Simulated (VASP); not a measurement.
SnTe: single point with PBE

Crystal: SnTe.

```
CELL_PARAMETERS angstrom
0.00000 3.18933 3.25312
3.18933 0.00000 3.25312
3.18933 3.18933 0.00000
ATOMIC_POSITIONS crystal
Sn 0.00000 0.00000 0.00000
Te 0.50000 0.50000 0.50000
```

This cell differs from its parent crystal: uniaxial z strain +2.0%.

```yaml
Program: VASP 6.6.1
Task: single point
Functional: PBE
Potentials_or_basis: VASP PAW PBE potentials, release 64 (Sn_d, Te)
Cutoff: 500 eV
k_mesh: 8 × 8 × 8
Occupations: fermi-dirac, width 0.02 eV
Spin: no spin polarisation
```

The pressure is -0.2 GPa. The band gap on the k mesh is 0.05 eV.

Stress tensor (GPa, compression positive):
```
 0.49  0.00  0.00
 0.00  0.49  0.00
 0.00  0.00 -1.56
```

Levels at points of the mesh, in eV from the valence-band top:
| k point | band 7 | band 8 | band 9 | band 10 | band 11 | band 12 | band 13 | band 14 |
| --- | --- | --- | --- | --- | --- | --- | --- | --- |
| (0.00, 0.00, 0.00) | -4.88 | -2.05 | -2.05 | -1.85 | 2.94 | 3.39 | 3.39 | 4.77 |
| (0.50, 0.00, 0.00) | -8.04 | -1.69 | -1.64 | 0.00 | 0.05 | 0.44 | 0.50 | 7.66 |
| (0.50, 0.50, 0.00) | -6.34 | -5.15 | -3.44 | -3.44 | 2.44 | 4.72 | 4.72 | 5.78 |
| (0.50, 0.00, 0.50) | -6.46 | -5.19 | -3.59 | -3.37 | 2.39 | 4.40 | 4.88 | 6.09 |

It took 110 s on 1 thread of Intel Xeon 8481C, on a shared host, peak memory 0.24 GiB.

Caveat: the cell differs from its parent crystal (uniaxial z strain +2.0%); semilocal functionals underestimate gaps, and a narrow one can read as zero; spin-orbit coupling is left out, which moves the levels of the heavy elements. A k mesh can miss the band edges.
